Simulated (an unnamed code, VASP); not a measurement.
**Be in VASP and in the unnamed code**

```
Be
1.0
     3.00076    1.73259    2.10114
    -3.00071    1.73247    2.10117
    -0.00008   -3.46507    2.10118
Be
8
Direct
  0.80689 0.19309 0.49998
  0.69431 0.30569 0.99999
  0.25160 0.25161 0.25162
  0.19312 0.49998 0.80689
  0.49999 0.80686 0.19311
  0.74845 0.74843 0.74843
  0.99999 0.69435 0.30567
  0.30566 0.99999 0.69432
```

Change from the starting cell: cell x1, atoms moved at random (sigma 0.1 Å) and cell strained at random (1.5 %), then relaxed without symmetry.

Alike in both runs: functional PBE; k mesh 6 × 6 × 6; occupations gaussian, width 0.2 eV; no spin polarisation.

The unnamed code relaxed the structure, and its values are those at the end. VASP's run is a single point on that final structure, the one shown.

```csv
,VASP,unnamed code
version,VASP 6.6.1,unnamed code
potentials or method,"VASP PAW PBE potentials, release 64 (Be)","scalar-relativistic, plane waves, PAW"
plane-wave cutoff (eV),520,420
valence electrons in the cell,16,16
```

VASP gave:

- gap on the k mesh at the Fermi level (eV): none
- pressure (GPa): 0.1

**Question.** Which values does the unnamed code return?

**Answer.** gap on the k mesh at the Fermi level (eV): none; pressure (GPa): 0.0.

A gap of «none» marks a metal or a gap that the smearing closes.

Cost of the runs:

|  | VASP | unnamed code |
| --- | --- | --- |
| wall time | not given | 17 s |
| run on | 1 core | 4 threads |
| processor | Intel Xeon 8259CL | Arm Neoverse V2 |
| launch command | `mpirun -np 1 vasp_std > vasp.out` | `dft run input.yaml --threads 4 --pin off --max-ram 8192MiB --backend cpu --events-out ev --progress --plain --runs-dir out` |

Each run was timed once on a host shared with other jobs, which can slow it. The unnamed code's time covers its whole relaxation, of 6 steps. The unnamed code was a development build. These times show the scale of the cost.
